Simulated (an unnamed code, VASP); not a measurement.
# LiGe2Ru2: VASP beside the unnamed code

```
CELL_PARAMETERS angstrom
0.00000 3.97417 0.00000
3.97417 0.00000 0.00000
1.98709 1.98709 -4.61573
ATOMIC_POSITIONS crystal
Ge 0.37500 0.37500 0.25000
Ge 0.62500 0.62500 0.75000
Ru 0.75000 0.25000 0.50000
Ru 0.25000 0.75000 0.50000
Li 0.00000 0.00000 0.00000
```

Alike in both runs: task single point; functional PBE; k mesh 9 × 9 × 9; occupations methfessel-paxton of order 1, width 0.225 eV; no spin polarisation.

```csv
,VASP,unnamed code
version,VASP 6.6.1,unnamed code
potentials or method,"VASP PAW PBE potentials, release 64 (Ge_d, Ru_pv, Li_sv)",PAW plane waves
plane-wave cutoff (eV),750,420
valence electrons in the cell,59,63
```

VASP gave:

| Quantity | Value |
| --- | --- |
| rms of the force components (eV/Å) | 0.642 |

Task: Which values does the unnamed code return?

Result: rms of the force components (eV/Å): 0.620.

Atom by atom the forces differ by 0.021 eV/Å (rms over components). VASP's potentials hold 59 valence electrons a cell and the unnamed code's 63, so a difference there can come from the potentials and not from the codes.
